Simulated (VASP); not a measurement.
Here is a VASP 6.6.1 calculation.

INCAR

```
PREC = Accurate ; ENCUT = 520
EDIFF = 1E-6 ; ISMEAR = -1
SIGMA = 0.01 ; LREAL = Auto
LASPH = T ; NELM = 100
ALGO = Normal ; ISIF = 2
LWAVE = F ; LCHARG = T
GGA = PE ; LELF = T
LVHAR = T ; NBANDS = 169
NELECT = 296.0
```

KPOINTS

```
Automatic mesh
0
Gamma
  2 2 2
  0.5 0.5 0.5
```

Contents of POSCAR:

```
Ga16N16O
1.0
    6.4372426900      0.0000000000      0.0000000000
   -3.2186213500      5.5748157000      0.0000000000
    0.0000000000      0.0000000000     10.4870679900
Ga N O
16 16 1
Direct
    0.3283714500      0.1636110800      0.2507628900
    0.1656309000      0.3347987600      0.5050262900
    0.3449520500      0.1708702700      0.7585295300
    0.1591141400      0.3203626400      0.9911424800
    0.3345525900      0.6659959100      0.2471305400
    0.1662677300      0.8352780200      0.5046035300
    0.3353480100      0.6662387400      0.7546023700
    0.1613781000      0.8413356200      0.9909544100
    0.8364762300      0.1634626500      0.2505707600
    0.6659185600      0.3352977800      0.4984229100
    0.8310990300      0.1697994700      0.7595524900
    0.6675733200      0.3337685300      1.0182790700
    0.8374543500      0.6721669100      0.2508271500
    0.6663009500      0.8353111600      0.5050272600
    0.8314891200      0.6567862500      0.7582193800
    0.6805174900      0.8396616400      0.9909450600
    0.3297862500      0.1667084000      0.4399098900
    0.1667587000      0.3332514500      0.1890733600
    0.3852245000      0.1944334400      0.9372889700
    0.1676820900      0.3319352800      0.6912818600
    0.3333045500      0.6679311800      0.4396091600
    0.1679096900      0.8333907600      0.1894203200
    0.3341523300      0.6665929300      0.9397593100
    0.1680453800      0.8341364400      0.6905814000
    0.8343032900      0.1666690200      0.4398277100
    0.6668884900      0.3337494000      0.2032412900
    0.8062533800      0.1894410900      0.9382617100
    0.6688605700      0.3329174400      0.6807781100
    0.8348078400      0.6714751200      0.4398683200
    0.6673527000      0.8329829200      0.1890576100
    0.8098107500      0.6154636900      0.9367353900
    0.6698005400      0.8338201100      0.6912351100
   -0.0002234100      0.0011597900     -0.0580245400
```

Potentials or basis: VASP PAW PBE potentials, release 64 (Ga_d, N, O).

Launch:

```sh
$ cat potpaw_PBE.64/Ga_d/POTCAR potpaw_PBE.64/N/POTCAR potpaw_PBE.64/O/POTCAR > POTCAR
$ mpirun -np 1 vasp_std > vasp.out
```

Question: Estimate the largest force.

Answer: 0.457 eV/Å.

Forces in eV/Å, atoms in the order of the input:
```
Ga  -0.029  0.056  0.053
Ga   0.046 -0.032  0.040
Ga  -0.048  0.044  0.063
Ga   0.087  0.137  0.106
Ga  -0.061  0.042  0.060
Ga   0.060 -0.032  0.038
Ga  -0.035  0.023 -0.004
Ga   0.020 -0.020  0.044
Ga  -0.072  0.043  0.077
Ga   0.079 -0.044  0.068
Ga  -0.076  0.048  0.001
Ga  -0.045  0.009 -0.118
Ga  -0.055  0.008  0.052
Ga   0.061 -0.015  0.035
Ga  -0.069  0.025  0.055
Ga  -0.104 -0.136  0.126
N   -0.012  0.003 -0.069
N    0.033 -0.010 -0.094
N    0.011 -0.035  0.041
N   -0.005  0.010 -0.014
N   -0.015  0.001 -0.038
N    0.013 -0.020 -0.138
N   -0.047  0.015  0.016
N    0.036 -0.016  0.044
N    0.015 -0.014 -0.077
N    0.059 -0.030  0.041
N   -0.278  0.187 -0.016
N    0.008 -0.017 -0.139
N   -0.012  0.005 -0.052
N    0.016 -0.010 -0.099
N    0.062  0.027  0.066
N   -0.012 -0.033 -0.017
O    0.371 -0.220 -0.150
```

Caveat: the k points lie up to 0.56 Å⁻¹ apart; the cell carries a net charge on a neutralising background, which shifts energy and pressure.

Cost: the PBE single point behind this (33 atoms in its input) took 27 min of wall time on one MPI rank of AMD EPYC 7R13 (Zen 3). The host was shared, so the time is rough.
